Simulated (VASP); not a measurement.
Write the native input for VASP 6.6.1 that does the following.

| Quantity | Value |
| --- | --- |
| Task | single point |
| Functional | PBE |
| Potentials or basis | VASP PAW PBE potentials, release 64 (Ce, B) |
| Cutoff | 500 eV |
| k mesh | 10 × 10 × 10 |
| Occupations | gaussian, width 0.05 eV |
| Spin | collinear spin, ferromagnetic start |
| Starting moments | [1.2, 0.4] μB |
| Hubbard terms | Ce f U = 5.0 eV |
| Dipole correction | no |
| Further INCAR settings | ALGO = Normal; EDIFF = 1e-06; NBANDS = 18 |

The structure of CeB lies in POSCAR:

```
CeB
1.0
    0.0000000000      2.7451191473      2.7451191473
    2.7451191473      0.0000000000      2.7451191473
    2.7451191473      2.7451191473      0.0000000000
Ce B
1 1
Direct
    0.5000000000      0.5000000000      0.5000000000
    0.0000000000      0.0000000000      0.0000000000
```

The input as run:

INCAR

```
SYSTEM = CeB
PREC     = Accurate       ! precision mode
ENCUT    = 500            ! plane-wave cutoff, eV
EDIFF    = 1E-6           ! SCF threshold, eV
ISMEAR   = 0              ! smearing method
SIGMA    = 0.05           ! smearing width, eV
LREAL    = .FALSE.        ! projectors in reciprocal space
LASPH    = .TRUE.         ! aspherical terms in the spheres
NELM     = 200            ! most SCF steps
ALGO     = Normal         ! electronic algorithm
ISIF     = 2              ! what is computed and relaxed
LWAVE    = .FALSE.        ! write WAVECAR
LCHARG   = .TRUE.         ! write CHGCAR
ISPIN    = 2              ! spin polarisation
MAGMOM   = 1.2 0.4        ! initial moments
LORBIT   = 11             ! projections on sites
LMAXMIX  = 6              ! l up to which the mixer works
LDAU     = .TRUE.         ! DFT+U
LDAUTYPE = 2            
LDAUL    = 3 -1           ! shell
LDAUU    = 5 0            ! U, eV
LDAUJ    = 0 0          
LDAUPRINT= 1            
GGA      = PE             ! functional
LELF     = .TRUE.         ! ELF
LVHAR    = .TRUE.       
NBANDS   = 18             ! bands
GGA_COMPAT= .FALSE.
```

KPOINTS

```
regular mesh
0
G
  10 10 10
  0 0 0
```

Potentials or basis: VASP PAW PBE potentials, release 64 (Ce, B).

Command:

```bash
$ cat potpaw_PBE.64/Ce/POTCAR potpaw_PBE.64/B/POTCAR > POTCAR
$ mpirun -np 1 vasp_std > vasp.out
```

Results of the run:

```
Pressure                                              : -5.7 GPa
Net moment                                            : 0.49 μB per cell
Site moments                                          : Ce +0.27; B +0.08 μB
Valence electrons inside the program's atomic spheres : Ce 9.44; B 1.65
```

Caveat: the magnetic or orbital state may not be the lowest; the cell stands under tension.

It took 4.4 min on 1 thread of Intel Xeon 8481C, with other jobs on the host, peak memory 0.23 GiB.
